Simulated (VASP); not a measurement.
# TiSi (zincblende type) (F-43m) in VASP: further runs

TiSi (zincblende type) is run at these levels: PBE; tasks: electric field gradients.

All numbers are computed with VASP 6.6.1; they aren't measurements. Logs are shortened: lines on timing, memory, paths and dates and some standing lists are left out, and cuts for length are marked.

## Step 1: The cell of the first run

The structure is cubic, space group F-43m (No. 216). Conventional cell: a = 5.886 Å, b = 5.886 Å, c = 5.886 Å, α = 90.00°, β = 90.00°, γ = 90.00°. Within 3.4 Å of Ti (site symmetry -43m) lie 4 Si at 2.55 Å. Si (site symmetry -43m) has 4 Ti at 2.55 Å within 3.4 Å.

## Step 2: Electric field gradients, PBE (25.49 Å³/atom)

Input file INCAR:

```
SYSTEM = TiSi
ALGO = Normal ; EDIFF = 1E-8
ENCUT = 400 ; GGA = PE
GGA_COMPAT = .False. ; ISIF = 2
ISMEAR = -1 ; LASPH = .True.
LCHARG = .False. ; LEFG = .True.
LREAL = .False. ; LWAVE = .False.
NBANDS = 15 ; NELM = 120
PREC = Accurate ; SIGMA = 0.05
```

Input file KPOINTS:

```
k-points
0
Gamma
  12 12 12
  0 0 0
```

Input file POSCAR:

```
TiSi
1.0
    0.0000000000      2.9428896552      2.9428896552
    2.9428896552      0.0000000000      2.9428896552
    2.9428896552      2.9428896552      0.0000000000
Ti Si
1 1
Direct
    0.0000000000      0.0000000000      0.0000000000
    0.2500000000      0.2500000000      0.2500000000
```

Potentials or basis: VASP PAW PBE potentials, release 64 (Ti_sv, Si).

Launch:

```
> cat potpaw_PBE.64/Ti_sv/POTCAR potpaw_PBE.64/Si/POTCAR > POTCAR
> mpirun -np 1 vasp_std > vasp.out
```

OUTCAR:

```text
SYSTEM = TiSi
   EDIFF = 1E-8
   ENCUT = 400
   GGA = PE
   ISIF = 2
   ISMEAR = -1
   LASPH = .True.
   LREAL = .False.
   NELM = 120
   PREC = Accurate

 ion  position               nearest neighbor table
   1  0.000  0.000  0.000-   2 2.55   2 2.55   2 2.55   2 2.55
   2  0.250  0.250  0.250-   1 2.55   1 2.55   1 2.55   1 2.55

  LATTYP: Found a face centered cubic cell.
 ALAT       =     5.8857793104

  Lattice vectors:

 A1 = (   0.0000000000,   2.9428896552,   2.9428896552)
 A2 = (   2.9428896552,   0.0000000000,   2.9428896552)
 A3 = (   2.9428896552,   2.9428896552,   0.0000000000)

Analysis of symmetry for initial positions (statically):
=====================================================================
 Subroutine PRICEL returns:
 Original cell was already a primitive cell.

 Routine SETGRP: Setting up the symmetry group for a
 face centered cubic supercell.

 Subroutine GETGRP returns: Found 24 space group operations
 (whereof 24 operations were pure point group operations)
 out of a pool of 48 trial point group operations.

The static configuration has the point symmetry T_d .

Analysis of symmetry for dynamics (positions and initial velocities):
=====================================================================
 Subroutine PRICEL returns:
 Original cell was already a primitive cell.

 Routine SETGRP: Setting up the symmetry group for a
 face centered cubic supercell.

 Subroutine GETGRP returns: Found 24 space group operations
 (whereof 24 operations were pure point group operations)
 out of a pool of 48 trial point group operations.

The dynamic configuration has the point symmetry T_d .

 Subroutine INISYM returns: Found 24 space group operations
 (whereof 24 operations are pure point group operations),
 and found     1 'primitive' translations

----------------------------------------------------------------------------------------

                                     Primitive cell

  volume of cell :      50.9744

  direct lattice vectors                    reciprocal lattice vectors
     0.000000000  2.942889655  2.942889655    -0.169901036  0.169901036  0.169901036
     2.942889655  0.000000000  2.942889655     0.169901036 -0.169901036  0.169901036
     2.942889655  2.942889655  0.000000000     0.169901036  0.169901036 -0.169901036

  length of vectors
     4.161874463  4.161874463  4.161874463     0.294277226  0.294277226  0.294277226

  position of ions in fractional coordinates (direct lattice)
     0.000000000  0.000000000  0.000000000
     0.250000000  0.250000000  0.250000000

  ion indices of the primitive-cell ions
   primitive index   ion index
                 1           1
                 2           2

----------------------------------------------------------------------------------------

 KPOINTS: k-points

Automatic generation of k-mesh.
 Grid dimensions read from file:
 generate k-points for:   12   12   12

 Generating k-lattice:

  Cartesian coordinates                     Fractional coordinates (reciprocal lattice)
    -0.014158420  0.014158420  0.014158420     0.083333333  0.000000000  0.000000000
     0.014158420 -0.014158420  0.014158420     0.000000000  0.083333333  0.000000000
     0.014158420  0.014158420 -0.014158420     0.000000000  0.000000000  0.083333333

  Length of vectors
     0.024523102  0.024523102  0.024523102

  Shift w.r.t. Gamma in fractional coordinates (k-lattice)
     0.000000000  0.000000000  0.000000000

 Subroutine IBZKPT returns following result:
 ===========================================

 Found     72 irreducible k-points:

 Following reciprocal coordinates:
            Coordinates               Weight
  0.000000  0.000000  0.000000      1.000000
  0.083333  0.000000  0.000000      8.000000
  0.166667  0.000000  0.000000      8.000000
  0.250000  0.000000  0.000000      8.000000
  0.333333  0.000000  0.000000      8.000000
  0.416667  0.000000  0.000000      8.000000
[... 16 lines left out ...]
  0.500000  0.166667  0.000000     24.000000
 -0.416667  0.166667  0.000000     24.000000
 [... further k-points ...]
   k-points           NKPTS =     72   k-points in BZ     NKDIM =     72   number of bands    NBANDS=     15
   number of dos      NEDOS =    301   number of ions     NIONS =      2
   total plane-waves  NPLWV =  21952
   dimension x,y,z NGX =    28 NGY =   28 NGZ =   28
   dimension x,y,z NGXF=    56 NGYF=   56 NGZF=   56
   ions per type =               1   1
   NGX,Y,Z   is equivalent  to a cutoff of  11.18, 11.18, 11.18 a.u.
   NGXF,Y,Z  is equivalent  to a cutoff of  22.37, 22.37, 22.37 a.u.
 SYSTEM =  TiSi
   PREC   = accura    normal or accurate (medium, high low for compatibility)
   ISTART =      0    job   : 0-new  1-cont  2-samecut
   ICHARG =      2    charge: 1-file 2-atom 10-const
   ISPIN  =      1    spin polarized calculation?
   LNONCOLLINEAR =      F non collinear calculations
   LSORBIT =      F    spin-orbit coupling
   LASPH  =      T    aspherical Exc in radial PAW
   ENCUT  =  400.0 eV  29.40 Ry    5.42 a.u.   6.79  6.79  6.79*2*pi/ulx,y,z
   NELM   =    120;   NELMIN=  2; NELMDL= -5     # of ELM steps
   EDIFF  = 0.1E-07   stopping-criterion for ELM
   LREAL  =      F    real-space projection
   EDIFFG = 0.1E-06   stopping-criterion for IOM
   NSW    =      0    number of steps for IOM
   IBRION =     -1    ionic relax: 0-MD 1-quasi-New 2-CG
   NFREE  =      0    steps in history (QN), initial steepest desc. (CG)
   ISIF   =      2    stress and relaxation
   ISYM   =      2    0-nonsym 1-usesym 2-fastsym
   POTIM  = 0.5000    time-step for ionic-motion
   TEBEG  =    0.0;   TEEND  =   0.0 temperature during run
   PSTRESS=    0.0 pullay stress
   NELECT =      16.0000    total number of electrons
   NUPDOWN=      -1.0000    fix difference up-down
   EMIN   =  10.00;   EMAX   =-10.00  energy-range for DOS
   EFERMI =   0.00;   METHOD = LEGACY
   ISMEAR =    -1;   SIGMA  =   0.05  broadening in eV -4-tet -1-fermi 0-gaus
   EFERMI_NEDOS =   21; number of points for ismear=-14 and -15
   IALGO  =     38    algorithm
   IMIX   =      4    mixing-type and parameters
     AMIX     =   0.40;   BMIX     =  1.00
     AMIX_MAG =   1.60;   BMIX_MAG =  1.00
  volume/ion in A,a.u.               =      25.49       172.00
  Fermi-wavevector in a.u.,A,eV,Ry     =   1.112579  2.102469 16.841726  1.237832
  Thomas-Fermi vector in A             =   2.249155
   LORBIT       =      0    0 simple, 1 ext, 2 COOP (PROOUT), +10 PAW based schemes
   GGA     = PE    functional components
   LHFCALC =     F    Hartree Fock is set to
   AEXX    =    0.0000 exact exchange contribution
   IVDW    =     0    specifies the selected vdW correction
   LEPSILON=     F    determine dielectric tensor
   LRPA    =     F    only Hartree local field effects (RPA)
 non-spin polarized calculation
  energy-cutoff  :      400.00
  volume of cell :       50.97
 maximum number of plane-waves:       944
   NGX = 13   NGY = 13   NGZ = 13

 number of electron      16.0000004 magnetization

 Free energy of the ion-electron system (eV)
  ---------------------------------------------------
  ext. energy  EPLUGINS =         0.00000000
  ---------------------------------------------------
  free energy    TOTEN  =       -12.03300496 eV

  energy without entropy =      -12.03002250  energy(sigma->0) =      -12.03151373

 E-fermi :   3.6317     XC(G=0):  -9.0035

 val. band max:        3.5299860449   @ k =   0.5000   0.5000   0.0000
 cond. band min:       3.7635017645   @ k =  -0.3333   0.5000   0.1667
 fundamental gap:      0.2335157196
 Fermi energy:         3.6316720772

 k-point     1 :       0.0000    0.0000    0.0000
  band No.  band energies     occupation
      1     -53.4423      2.00000
      2     -29.6879      2.00000
      3     -29.6879      2.00000
      4     -29.6879      2.00000
      5      -4.1380      2.00000
      6       2.6689      2.00000
      7       2.6689      2.00000
      8       2.6689      2.00000
      9       4.6047      0.00000
     10       4.6047      0.00000
     11       8.9266      0.00000
     12       9.3893      0.00000
     13       9.3893      0.00000
     14       9.3893      0.00000
     15      10.9153      0.00000

 k-point     2 :       0.0833    0.0000    0.0000
  band No.  band energies     occupation
      1     -53.4419      2.00000
      2     -29.6889      2.00000
      3     -29.6880      2.00000
      4     -29.6880      2.00000
      5      -4.0681      2.00000
      6       2.5734      2.00000
      7       2.6939      2.00000
      8       2.6939      2.00000
      9       4.5899      0.00000
     10       4.5899      0.00000
     11       8.4970      0.00000
     12       9.2237      0.00000
     13       9.2237      0.00000
     14       9.4236      0.00000
     15      11.1056      0.00000

 k-point     3 :       0.1667    0.0000    0.0000
  band No.  band energies     occupation
      1     -53.4416      2.00000
      2     -29.6919      2.00000
      3     -29.6885      2.00000
      4     -29.6885      2.00000
      5      -3.8669      2.00000
      6       2.3176      2.00000
      7       2.7584      2.00000
      8       2.7584      2.00000
      9       4.5637      0.00000
     10       4.5638      0.00000
     11       7.5255      0.00000
     12       8.8562      0.00000
     13       8.8562      0.00000
     14       9.6533      0.00000
     15      11.4831      0.00000
[... 343 lines left out ...]
 k-point    23 :       0.5000    0.1667    0.0000
  band No.  band energies     occupation
      1     -53.4409      2.00000
      2     -29.7025      2.00000
      3     -29.6927      2.00000
      4     -29.6913      2.00000
      5      -2.6759      2.00000
      6       1.3914      2.00000
      7       2.7022      2.00000
      8       3.0428      1.99998
      9       4.5291      0.00000
     10       4.8300      0.00000
     11       4.9698      0.00000
     12       6.9084      0.00000
     13       7.0232      0.00000
     14      10.0330      0.00000
     15      11.7767      0.00000

 k-point    24 :      -0.4167    0.1667    0.0000
  band No.  band energies     occupation
      1     -53.4410      2.00000
      2     -29.7026      2.00000
      3     -29.6932      2.00000
      4     -29.6910      2.00000
      5      -2.6415      2.00000
      6       1.3952      2.00000
      7       2.6275      2.00000
      8       3.0531      1.99998
      9       4.5781      0.00000
     10       4.6909      0.00000
     11       5.0599      0.00000
     12       6.6300      0.00000
     13       7.2794      0.00000
     14      10.0678      0.00000
     15      11.8033      0.00000

 [... further k-points ...]

------------------------ aborting loop because EDIFF is reached ----------------------------------------

  FORCE on cell =-STRESS in cart. coord.  units (eV):
  Direction    XX          YY          ZZ          XY          YZ          ZX
  --------------------------------------------------------------------------------------
  -------------------------------------------------------------------------------------
  Total       -0.9300257     -0.9300257     -0.9300257      0.0000000      0.0000000      0.0000000
  in kB      -29.2316687    -29.2316687    -29.2316687      0.0000000      0.0000000      0.0000000
  external PRESSURE =     -29.2316687 kB  Pullay stress =       0.0000000 kB

 VOLUME and BASIS-vectors are now :
 -----------------------------------------------------------------------------
  energy-cutoff  :      400.00
  volume of cell :       50.97
      direct lattice vectors                 reciprocal lattice vectors
     0.000000000  2.942889655  2.942889655    -0.169901036  0.169901036  0.169901036
     2.942889655  0.000000000  2.942889655     0.169901036 -0.169901036  0.169901036
     2.942889655  2.942889655  0.000000000     0.169901036  0.169901036 -0.169901036

 POSITION                                       TOTAL-FORCE (eV/Angst)
 -----------------------------------------------------------------------------------
      0.00000      0.00000      0.00000         0.000000      0.000000      0.000000
      1.47144      1.47144      1.47144        -0.000000     -0.000000     -0.000000
 -----------------------------------------------------------------------------------
    total drift:                                0.000000      0.000000      0.000000

  FREE ENERGIE OF THE ION-ELECTRON SYSTEM (eV)
  ---------------------------------------------------
  free  energy   TOTEN  =       -12.0330049596 eV

  energy  without entropy=      -12.0300225008  energy(sigma->0) =      -12.03151373

 Electric field gradients (V/A^2)
---------------------------------------------------------------------
 ion       V_xx      V_yy      V_zz      V_xy      V_xz      V_yz
---------------------------------------------------------------------
   1      -0.000     0.000    -0.000    -0.001    -0.001    -0.001
   2      -0.000     0.000    -0.000     0.000     0.000     0.000
---------------------------------------------------------------------

 Electric field gradients after diagonalization (V/A^2)
 (convention: |V_zz| > |V_xx| > |V_yy|)
----------------------------------------------------------------------
 ion       V_xx      V_yy      V_zz     asymmetry (V_yy - V_xx)/ V_zz
----------------------------------------------------------------------
   1       0.001     0.001    -0.002       0.000
   2      -0.000    -0.000     0.000       0.000
----------------------------------------------------------------------

           NMR quadrupolar parameters

 Cq : quadrupolar parameter    Cq=e*Q*V_zz/h
 eta: asymmetry parameters     (V_yy - V_xx)/ V_zz
 Q  : nuclear electric quadrupole moment in mb (millibarn)
----------------------------------------------------------------------
 ion       Cq(MHz)       eta       Q (mb)
----------------------------------------------------------------------
   1      -0.000       0.000       1.000
   2       0.000       0.000       1.000
----------------------------------------------------------------------
```

Run time: 26 s. Hardware: 1 thread of Intel Xeon 8481C, shared host; peak memory 0.18 GiB.

Results:

```yaml
Free_energy: -12.0330 eV
Pressure: -2.9 GPa
Band_gap_on_the_k_mesh: 0.23 eV
Largest_electric_field_gradient_by_atom: under 0.05 V/Å² on every atom
```

Levels at points of the mesh, in eV from the valence-band top:
```
           k point  band 6  band 7  band 8  band 9  band 10  band 11
(0.00, 0.00, 0.00)   -0.86   -0.86   -0.86    1.07     1.07     5.40
(0.50, 0.00, 0.00)   -2.38   -0.61   -0.61    1.28     1.28     1.43
(0.50, 0.50, 0.00)   -2.42    0.00    0.00    0.24     1.55     1.58
```

[end of part 1 of 2]
